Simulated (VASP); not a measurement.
Mg: single point with LDA

The system is Mg.

```xyz
1
Lattice="-1.8614 1.8614 1.7728 1.8614 -1.8614 1.7728 1.8614 1.8614 -1.7728" Properties=species:S:1:pos:R:3 pbc="T T T"
Mg    0.0000    0.0000    0.0000
```

This cell differs from its parent crystal: strain +0.050 along x and y, +0.000 along z.

```json
{
 "Program": "VASP 6.6.1",
 "Task": "single point",
 "Functional": "LDA",
 "Potentials or basis": "VASP PAW LDA potentials, release 64 (Mg)",
 "Cutoff": "520 eV",
 "k mesh": "18 × 18 × 18",
 "Occupations": "gaussian, width 0.15 eV",
 "Spin": "no spin polarisation"
}
```

```json
{
 "Pressure": "-4.1 GPa",
 "Band gap on the k mesh": "zero (bands 1 and 2 overlap by 4.46 eV)"
}
```

Levels at points of the mesh, in eV from the Fermi level:
| k point | band 1 | band 2 | band 3 | band 4 | band 5 | band 6 |
| --- | --- | --- | --- | --- | --- | --- |
| (0.00, 0.00, 0.00) | -6.64 | 11.90 | 12.83 | 12.83 | 13.67 | 13.67 |
| (0.50, 0.00, 0.00) | -1.28 | -0.84 | 8.14 | 8.45 | 9.44 | 10.71 |
| (0.50, 0.50, 0.00) | -1.48 | -1.18 | 8.96 | 9.21 | 10.35 | 11.13 |
| (0.50, 0.50, 0.50) | 3.28 | 3.28 | 3.84 | 4.16 | 4.36 | 6.71 |

Wall time 32 s on 1 thread of Intel Xeon 8481C (shared host), peak memory 0.2 GiB.

Caveat: the cell differs from its parent crystal (strain +0.050 along x and y, +0.000 along z); the cell stands under tension.
